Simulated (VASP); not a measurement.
# C (R-3m) in VASP: single point with r2SCAN

Aim: the single point of C with r2SCAN.

Everything below comes from runs of VASP 6.6.1. Logs are shortened: lines on timing, memory, paths and dates and some standing lists are left out, and cuts for length are marked.

## Step 1: The cell of the first run

It takes space group R-3m (No. 166, trigonal). The conventional cell has a = 2.456 Å, b = 2.456 Å, c = 21.736 Å, α = 90.00°, β = 90.00°, γ = 120.00°. Within 1.9 Å of C (site symmetry 3m) lie 3 C at 1.42 Å. C (site symmetry 3m) has 3 C at 1.42 Å within 1.9 Å.

## Step 2: Single point, r2SCAN

POSCAR

```
C
1.0
    1.2278645472      0.7089079268      7.2452665603
   -1.2278645472      0.7089079268      7.2452665603
    0.0000000000     -1.4178158537      7.2452665603
C
4
Direct
    0.9189791273      0.9189791273      0.9189791273
    0.2523091577      0.2523091577      0.2523091577
    0.7476908423      0.7476908423      0.7476908423
    0.0810208727      0.0810208727      0.0810208727
```

INCAR.step1

```
SYSTEM = C
ALGO = Normal ; EDIFF = 1E-4
ENCUT = 520 ; GGA = PE
ISMEAR = 0 ; LASPH = .True.
LCHARG = .False. ; LREAL = .False.
LWAVE = .True. ; NBANDS = 16
NELM = 100 ; PREC = Accurate
SIGMA = 0.01
```

INCAR.step2

```
SYSTEM = C
ALGO = Normal ; EDIFF = 1E-7
ENCUT = 520 ; ISIF = 2
ISMEAR = 0 ; ISTART = 1
LASPH = .True. ; LCHARG = .True.
LELF = .True. ; LMIXTAU = .True.
LREAL = .False. ; LVHAR = .True.
LWAVE = .False. ; METAGGA = R2SCAN
NBANDS = 16 ; NELM = 100
PREC = Accurate ; SIGMA = 0.01
```

KPOINTS

```
k-points
0
Gamma
  18 18 18
  0 0 0
```

Potentials or basis: VASP PAW PBE potentials, release 64 (C).

The run is started by

```
$ cat potpaw_PBE.64/C/POTCAR > POTCAR
$ cp INCAR.step1 INCAR
$ mpirun -np 1 vasp_std > vasp.out
$ cp INCAR.step2 INCAR
$ mpirun -np 1 vasp_std > vasp.out
```

OUTCAR:

```text
SYSTEM = C
   EDIFF = 1E-7
   ENCUT = 520
   ISIF = 2
   ISMEAR = 0
   ISTART = 1
   LASPH = .True.
   LREAL = .False.
   METAGGA = R2SCAN
   NELM = 100
   PREC = Accurate

 ion  position               nearest neighbor table
   1  0.919  0.919  0.919-   2 1.42   2 1.42   2 1.42
   2  0.252  0.252  0.252-   1 1.42   1 1.42   1 1.42
   3  0.748  0.748  0.748-   4 1.42   4 1.42   4 1.42
   4  0.081  0.081  0.081-   3 1.42   3 1.42   3 1.42

  LATTYP: Found a trigonal (rhomboedric) cell.
 ALAT       =     7.3826884889
 COS(alpha) =     0.9446774961

  Lattice vectors:

 A1 = (   1.2278645472,   0.7089079268,   7.2452665603)
 A2 = (  -1.2278645472,   0.7089079268,   7.2452665603)
 A3 = (   0.0000000000,  -1.4178158537,   7.2452665603)

Analysis of symmetry for initial positions (statically):
=====================================================================
 Subroutine PRICEL returns:
 Original cell was already a primitive cell.

 Routine SETGRP: Setting up the symmetry group for a
 trigonal (rhombohedral) supercell.

 Subroutine GETGRP returns: Found 12 space group operations
 (whereof 12 operations were pure point group operations)
 out of a pool of 12 trial point group operations.

The static configuration has the point symmetry D_3d.

Analysis of symmetry for dynamics (positions and initial velocities):
=====================================================================
 Subroutine PRICEL returns:
 Original cell was already a primitive cell.

 Routine SETGRP: Setting up the symmetry group for a
 trigonal (rhombohedral) supercell.

 Subroutine GETGRP returns: Found 12 space group operations
 (whereof 12 operations were pure point group operations)
 out of a pool of 12 trial point group operations.

The dynamic configuration has the point symmetry D_3d.

 Subroutine INISYM returns: Found 12 space group operations
 (whereof 12 operations are pure point group operations),
 and found     1 'primitive' translations

----------------------------------------------------------------------------------------

                                     Primitive cell

  volume of cell :      37.8395

  direct lattice vectors                    reciprocal lattice vectors
     1.227864547  0.708907927  7.245266560     0.407211041  0.235103404  0.046007049
    -1.227864547  0.708907927  7.245266560    -0.407211041  0.235103404  0.046007049
     0.000000000 -1.417815854  7.245266560     0.000000000 -0.470206808  0.046007049

  length of vectors
     7.382688489  7.382688489  7.382688489     0.472452210  0.472452210  0.472452210

  position of ions in fractional coordinates (direct lattice)
     0.918979127  0.918979127  0.918979127
     0.252309158  0.252309158  0.252309158
     0.747690842  0.747690842  0.747690842
     0.081020873  0.081020873  0.081020873

  ion indices of the primitive-cell ions
   primitive index   ion index
                 1           1
                 2           2
                 3           3
                 4           4

----------------------------------------------------------------------------------------

 KPOINTS: k-points

Automatic generation of k-mesh.
 Grid dimensions read from file:
 generate k-points for:   18   18   18

 Generating k-lattice:

  Cartesian coordinates                     Fractional coordinates (reciprocal lattice)
     0.022622836  0.013061300  0.002555947     0.055555556 -0.000000000  0.000000000
    -0.022622836  0.013061300  0.002555947    -0.000000000  0.055555556  0.000000000
     0.000000000 -0.026122600  0.002555947     0.000000000  0.000000000  0.055555556

  Length of vectors
     0.026247345  0.026247345  0.026247345

  Shift w.r.t. Gamma in fractional coordinates (k-lattice)
     0.000000000  0.000000000  0.000000000

 Subroutine IBZKPT returns following result:
 ===========================================

 Found    580 irreducible k-points:

 Following reciprocal coordinates:
            Coordinates               Weight
  0.000000  0.000000  0.000000      1.000000
  0.055556 -0.000000  0.000000      6.000000
  0.111111 -0.000000  0.000000      6.000000
  0.166667 -0.000000 -0.000000      6.000000
  0.222222 -0.000000  0.000000      6.000000
  0.277778  0.000000  0.000000      6.000000
[... 16 lines left out ...]
 -0.277778  0.055556  0.000000     12.000000
 -0.222222  0.055556  0.000000     12.000000
 [... further k-points ...]
   k-points           NKPTS =    580   k-points in BZ     NKDIM =    580   number of bands    NBANDS=     16
   number of dos      NEDOS =    301   number of ions     NIONS =      4
   total plane-waves  NPLWV = 175616
   dimension x,y,z NGX =    56 NGY =   56 NGZ =   56
   dimension x,y,z NGXF=   112 NGYF=  112 NGZF=  112
   ions per type =               4
   NGX,Y,Z   is equivalent  to a cutoff of  12.61, 12.61, 12.61 a.u.
   NGXF,Y,Z  is equivalent  to a cutoff of  25.22, 25.22, 25.22 a.u.
 SYSTEM =  C
   PREC   = accura    normal or accurate (medium, high low for compatibility)
   ISTART =      1    job   : 0-new  1-cont  2-samecut
   ICHARG =      0    charge: 1-file 2-atom 10-const
   ISPIN  =      1    spin polarized calculation?
   LNONCOLLINEAR =      F non collinear calculations
   LSORBIT =      F    spin-orbit coupling
   LASPH  =      T    aspherical Exc in radial PAW
   ENCUT  =  520.0 eV  38.22 Ry    6.18 a.u.  13.73 13.73 13.73*2*pi/ulx,y,z
   NELM   =    100;   NELMIN=  2; NELMDL=  0     # of ELM steps
   EDIFF  = 0.1E-06   stopping-criterion for ELM
   LREAL  =      F    real-space projection
   EDIFFG = 0.1E-05   stopping-criterion for IOM
   NSW    =      0    number of steps for IOM
   IBRION =     -1    ionic relax: 0-MD 1-quasi-New 2-CG
   NFREE  =      0    steps in history (QN), initial steepest desc. (CG)
   ISIF   =      2    stress and relaxation
   ISYM   =      2    0-nonsym 1-usesym 2-fastsym
   POTIM  = 0.5000    time-step for ionic-motion
   TEBEG  =    0.0;   TEEND  =   0.0 temperature during run
   PSTRESS=    0.0 pullay stress
   NELECT =      16.0000    total number of electrons
   NUPDOWN=      -1.0000    fix difference up-down
   EMIN   =  10.00;   EMAX   =-10.00  energy-range for DOS
   EFERMI =   0.00;   METHOD = LEGACY
   ISMEAR =     0;   SIGMA  =   0.01  broadening in eV -4-tet -1-fermi 0-gaus
   EFERMI_NEDOS =   21; number of points for ismear=-14 and -15
   IALGO  =     38    algorithm
   IMIX   =      4    mixing-type and parameters
     AMIX     =   0.40;   BMIX     =  1.00
     AMIX_MAG =   1.60;   BMIX_MAG =  1.00
  volume/ion in A,a.u.               =       9.46        63.84
  Fermi-wavevector in a.u.,A,eV,Ry     =   1.228758  2.322015 20.542689  1.509845
  Thomas-Fermi vector in A             =   2.363671
   LORBIT       =      0    0 simple, 1 ext, 2 COOP (PROOUT), +10 PAW based schemes
   METAGGA = R2SCAN    functional components
   LHFCALC =     F    Hartree Fock is set to
   AEXX    =    0.0000 exact exchange contribution
   IVDW    =     0    specifies the selected vdW correction
   LEPSILON=     F    determine dielectric tensor
   LRPA    =     F    only Hartree local field effects (RPA)
 non-spin polarized calculation
 Gauss-broadening in eV      SIGMA  =   0.01
  energy-cutoff  :      520.00
  volume of cell :       37.84
 maximum number of plane-waves:      1043
   NGX = 27   NGY = 27   NGZ = 27

 number of electron      16.0000000 magnetization

 Free energy of the ion-electron system (eV)
  ---------------------------------------------------
  ext. energy  EPLUGINS =         0.00000000
  ---------------------------------------------------
  free energy    TOTEN  =       -39.74104532 eV

  energy without entropy =      -39.74104532  energy(sigma->0) =      -39.74104532

 E-fermi :   4.0587     XC(G=0): -10.5904

 val. band max:        3.9461502495   @ k =  -0.3333   0.3333   0.0000
 cond. band min:       4.1371045132   @ k =  -0.3333   0.3333   0.0000
 fundamental gap:      0.1909542637
 Fermi energy:         4.0587469613

 k-point     1 :       0.0000    0.0000    0.0000
  band No.  band energies     occupation
      1     -16.8868      2.00000
      2     -16.7232      2.00000
      3      -4.7314      2.00000
      4      -3.3724      2.00000
      5       0.8287      2.00000
      6       0.8287      2.00000
[... 8 lines left out ...]
     15      16.5507      0.00000
     16      16.5683      0.00000

 k-point     2 :       0.0556   -0.0000    0.0000
  band No.  band energies     occupation
      1     -16.8087      2.00000
      2     -16.6461      2.00000
      3      -4.6362      2.00000
      4      -3.2832      2.00000
      5       0.5034      2.00000
      6       0.5091      2.00000
[... 8 lines left out ...]
     15      16.2614      0.00000
     16      16.2874      0.00000

 k-point     3 :       0.1111   -0.0000    0.0000
  band No.  band energies     occupation
      1     -16.5747      2.00000
      2     -16.4153      2.00000
      3      -4.3516      2.00000
      4      -3.0167      2.00000
      5      -0.3840      2.00000
      6      -0.3712      2.00000
[... 8 lines left out ...]
     15      15.4321      0.00000
     16      15.4959      0.00000

 k-point     4 :       0.1667   -0.0000   -0.0000
  band No.  band energies     occupation
      1     -16.1861      2.00000
      2     -16.0317      2.00000
      3      -3.8805      2.00000
      4      -2.5765      2.00000
      5      -1.6530      2.00000
      6      -1.6312      2.00000
[... 8 lines left out ...]
     15      15.4928      0.00000
     16      15.5033      0.00000
[... 324 lines left out ...]
 k-point    22 :      -0.3333    0.0556    0.0000
  band No.  band energies     occupation
      1     -13.6009      2.00000
      2     -13.4734      2.00000
      3      -7.0123      2.00000
      4      -6.9561      2.00000
      5      -2.5705      2.00000
      6      -2.5603      2.00000
[... 8 lines left out ...]
     15      19.3338      0.00000
     16      20.8558      0.00000

 k-point    23 :      -0.2778    0.0556    0.0000
  band No.  band energies     occupation
      1     -14.5007      2.00000
      2     -14.3633      2.00000
      3      -5.4731      2.00000
      4      -5.4286      2.00000
      5      -2.1280      2.00000
      6      -2.1175      2.00000
[... 8 lines left out ...]
     15      19.1474      0.00000
     16      19.4969      0.00000

 k-point    24 :      -0.2222    0.0556    0.0000
  band No.  band energies     occupation
      1     -15.2622      2.00000
      2     -15.1163      2.00000
      3      -3.9180      2.00000
      4      -3.8851      2.00000
      5      -2.7801      2.00000
      6      -1.5677      2.00000
[... 8 lines left out ...]
     15      17.6469      0.00000
     16      17.7278      0.00000

 [... further k-points ...]

------------------------ aborting loop because EDIFF is reached ----------------------------------------

  FORCE on cell =-STRESS in cart. coord.  units (eV):
  Direction    XX          YY          ZZ          XY          YZ          ZX
  --------------------------------------------------------------------------------------
  -------------------------------------------------------------------------------------
  Total        0.2439710      0.2439710     -0.0186138      0.0000000      0.0000000      0.0000000
  in kB       10.3300615     10.3300615     -0.7881319      0.0000000      0.0000000      0.0000000
  external PRESSURE =       6.6239970 kB  Pullay stress =       0.0000000 kB

 VOLUME and BASIS-vectors are now :
 -----------------------------------------------------------------------------
  energy-cutoff  :      520.00
  volume of cell :       37.84
      direct lattice vectors                 reciprocal lattice vectors
     1.227864547  0.708907927  7.245266560     0.407211041  0.235103404  0.046007049
    -1.227864547  0.708907927  7.245266560    -0.407211041  0.235103404  0.046007049
     0.000000000 -1.417815854  7.245266560     0.000000000 -0.470206808  0.046007049

 POSITION                                       TOTAL-FORCE (eV/Angst)
 -----------------------------------------------------------------------------------
      0.00000     -0.00000     19.97475         0.000000     -0.000000      0.000167
      0.00000     -0.00000      5.48414         0.000000      0.000000     -0.000465
      0.00000     -0.00000     16.25166         0.000000     -0.000000      0.000465
      0.00000     -0.00000      1.76105         0.000000      0.000000     -0.000167
 -----------------------------------------------------------------------------------
    total drift:                                0.000000      0.000000      0.000000

  FREE ENERGIE OF THE ION-ELECTRON SYSTEM (eV)
  ---------------------------------------------------
  free  energy   TOTEN  =       -39.7410453170 eV

  energy  without entropy=      -39.7410453170  energy(sigma->0) =      -39.74104532
```

It took 83 min on 1 thread of Intel Xeon 6975P-C (Granite Rapids), shared host; peak memory 0.6 GiB.

What came out:

```yaml
Free_energy: -39.7410 eV
Pressure: 0.7 GPa
```

Caveat: the PAW data sets were made with another functional, which shifts forces and pressure a little.
